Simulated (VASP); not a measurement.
Input of a VASP 6.6.1 run:

INCAR

```
  PREC = Accurate
  ENCUT = 520
  EDIFF = 1E-6
  ISMEAR = 0
  SIGMA = 0.1
  LREAL = F
  LASPH = T
  NELM = 80
  ALGO = Fast
  ISIF = 2
  LWAVE = F
  LCHARG = T
  GGA = PE
  LELF = T
  LVHAR = T
  NBANDS = 32
```

The input KPOINTS:

```
regular mesh
0
Gamma
  12 12 8
```

Contents of POSCAR:

```
Al3CoRu2
1.0
    4.1854437928      0.0000000000      0.0000000000
   -2.0927218964      3.6247006506      0.0000000000
    0.0000000000      0.0000000000      5.1306291521
Al Co Ru
3 1 2
Direct
    0.6666666667      0.3333333333      0.8364416878
    0.3333333333      0.6666666667      0.1635583122
    0.0000000000      0.0000000000      0.5000000000
    0.0000000000      0.0000000000      0.0000000000
    0.6666666667      0.3333333333      0.3285114865
    0.3333333333      0.6666666667      0.6714885135
```

Potentials or basis: VASP PAW PBE potentials, release 64 (Al, Co, Ru_pv).

The run is started by

```bash
$ cat potpaw_PBE.64/Al/POTCAR potpaw_PBE.64/Co/POTCAR potpaw_PBE.64/Ru_pv/POTCAR > POTCAR
$ mpirun -np 1 vasp_std > vasp.out
```

(1) Predict the pressure.

(2) Estimate the largest force.

(3) Predict the band gap on the k mesh.

## Answers

(1) 0.7 GPa.

(2) 0.004 eV/Å.

(3) zero (bands 23 and 24 overlap by 1.71 eV).

Caveat: the run has no spin polarisation.

Cost: a run of the PBE single point behind this (6 atoms in its input) needed 2.9 min on one MPI rank of AMD EPYC 9R45 (Zen 5). The host was shared with other jobs.
